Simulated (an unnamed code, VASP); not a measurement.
# NaH in VASP and in the unnamed code

File POSCAR:

```
NaH
1.0
    0.0000000000      2.5969210614      2.5847155324
    2.5969210614      0.0000000000      2.5847155324
    2.5969210614      2.5969210614      0.0000000000
Na H
1 1
Direct
    0.0000000000      0.0000000000      0.0000000000
    0.2500000000      0.2500000000      0.2500000000
```

The input INCAR.step1:

```
PREC     = Accurate       # precision mode
ENCUT    = 520            # plane-wave cutoff, eV
ISMEAR   = 0              # smearing method
SIGMA    = 0.01           # smearing width, eV
LREAL    = False          # projectors in reciprocal space
LASPH    = True           # aspherical terms in the spheres
NELM     = 60             # most SCF steps
NBANDS   = 11             # bands
GGA      = PE             # functional
ALGO     = Normal         # electronic algorithm
EDIFF    = 1E-4           # SCF threshold, eV
LWAVE    = True           # write WAVECAR
LCHARG   = False          # write CHGCAR
```

File INCAR.step2:

```
PREC     = Accurate       # precision mode
ENCUT    = 520            # plane-wave cutoff, eV
EDIFF    = 1E-6           # SCF threshold, eV
ISMEAR   = 0              # smearing method
SIGMA    = 0.01           # smearing width, eV
LREAL    = False          # projectors in reciprocal space
LASPH    = True           # aspherical terms in the spheres
NELM     = 60             # most SCF steps
ALGO     = Normal         # electronic algorithm
ISIF     = 2              # what is computed and relaxed
LWAVE    = False          # write WAVECAR
LCHARG   = True           # write CHGCAR
METAGGA  = R2SCAN         # meta-GGA
LMIXTAU  = True         
LELF     = True           # ELF
LVHAR    = True         
NBANDS   = 11             # bands
ISTART   = 1
```

Contents of KPOINTS:

```
regular mesh
0
Gamma
  8 8 8
```

Input for the unnamed code:

```yaml
crystal:
  lattice:
    - [0.0, 2.5969210614, 2.5847155324]
    - [2.5969210614, 0.0, 2.5847155324]
    - [2.5969210614, 2.5969210614, 0.0]
  atoms:
    - { symbol: Na, position: [0.0, 0.0, 0.0] }
    - { symbol: H, position: [0.25, 0.25, 0.25] }
kpoints:
  mp_grid: { grid: [8, 8, 8] }
  band_path:
    path:
      - [0.0, 0.0, 0.0]
      - [-0.5, -0.5, 0.0]
      - [-0.375, -0.375, 0.25]
      - [-0.375, 0.0, 0.375]
      - [0.0, 0.0, 0.5]
      - [-0.5, -0.25, 0.25]
    npoints: 1
hamiltonian:
  xc: r2scan
scf:
  occupations: { method: fixed }
  n_extra_bands: 4
output:
  forces: true
  stress: true
  eigenvalues: true
```

Change from the starting cell: uniaxial_z strain -0.5%.

Alike in both runs: task single point; functional r2SCAN; k mesh 8 × 8 × 8; no spin polarisation.

|  | VASP | unnamed code |
| --- | --- | --- |
| version | VASP 6.6.1 | unnamed code |
| potentials or method | VASP PAW PBE potentials, release 64 (Na_pv, H) | plane waves, PAW |
| plane-wave cutoff (eV) | 520 | 500 |
| occupations | gaussian, width 0.01 eV | fixed |
| valence electrons in the cell | 8 | 10 |

The unnamed code gave:

* gap on the k mesh at the Fermi level (eV): 4.05
* pressure (GPa): 0.1

Problem. Estimate VASP's values.

Solution. gap on the k mesh at the Fermi level (eV): 4.05; pressure (GPa): -0.1.

VASP's potentials were made for PBE, not for r2SCAN. VASP's potentials hold 8 valence electrons a cell and the unnamed code's 10, so a difference there can come from the potentials and not from the codes.
